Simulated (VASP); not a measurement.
Si4C:

```
Si C
1.0
     3.75006    0.00000    0.00000
     0.00000    3.75006    0.00000
     0.00000    0.00000    5.27474
Si C
4 1
Direct
  0.00000 0.50000 0.72481
  0.50000 0.00000 0.27519
  0.50000 0.50000 0.25833
  0.50000 0.50000 0.74167
  0.00000 0.00000 0.50000
```

The cell was generated, and may not be a known phase.

| Item | Value |
| --- | --- |
| Program | VASP 6.6.1 |
| Task | relaxation of cell and atoms |
| Functional | PBE |
| Potentials or basis | VASP PAW PBE potentials, release 64 (Si, C) |
| Cutoff | 600 eV |
| k mesh | 4 × 4 × 3 |
| Occupations | gaussian, width 0.2 eV |
| Spin | no spin polarisation |

At the start: pressure 45.8 GPa; volume 14.84 Å³/atom.

Task: How do energy, volume and symmetry change on relaxing?

Result: Over 23 steps the energy falls by 1614.8 meV/atom and the volume is 17.39 Å³/atom (+17.2 %); space group P-4m2 (No. 115, to 0.1 Å) before, P4/mmm (No. 123, to 0.1 Å).

Step by step:
```csv
step,energy change (eV),largest force (eV/Å),pressure (GPa),volume (Å³)
1,0.0000,2.3201,45.75,74.18
2,-2.9326,1.2891,-11.29,125.84
3,-4.3854,1.8681,-3.85,99.38
4,-4.3860,1.8783,-3.45,98.85
5,-4.8716,1.9734,-2.41,94.94
6,-5.2134,3.1932,6.43,83.30
7,-5.3475,1.8435,1.52,88.10
8,-5.3687,1.7832,2.70,86.65
9,-5.7177,1.7075,2.69,86.24
10,-6.7787,1.5854,2.87,84.99
11,-7.4628,0.5883,5.78,82.45
12,-7.5040,0.1124,4.49,82.98
13,-7.9447,0.6143,-1.50,89.19
14,-7.9547,0.5925,-2.22,90.18
15,-8.0366,0.4140,0.58,87.08
16,-8.0367,0.4061,0.71,86.96
17,-8.0542,0.1898,-0.51,87.50
18,-8.0546,0.1986,-0.38,87.43
19,-8.0613,0.1701,0.08,86.91
20,-8.0655,0.1278,0.92,86.03
21,-8.0693,0.0931,0.66,86.27
22,-8.0732,0.0095,0.07,86.88
23,-8.0742,0.0136,0.06,86.94
```

Final structure:
```
CELL_PARAMETERS angstrom
4.06411 0.00000 0.00000
0.00000 4.06411 0.00000
0.00000 0.00000 5.26355
ATOMIC_POSITIONS crystal
Si 0.00000 0.50000 0.49940
Si 0.50000 0.00000 0.50060
Si 0.50000 0.50000 0.22363
Si 0.50000 0.50000 0.77637
C 0.00000 0.00000 0.50000
```

Caveat: the k points lie up to 0.40 Å⁻¹ apart in the final cell, too coarse for converged energies and pressures of a metal; the volume moved by over 15 % at a fixed basis, so the end points are rough.

The PBE cell relaxation behind this (5 atoms in its input) took 4.8 min (wall time) on one MPI rank of Intel Xeon (Emerald Rapids). Launch command: `mpirun -np 1 vasp_std > vasp.out`. The host was shared, so the time is rough.
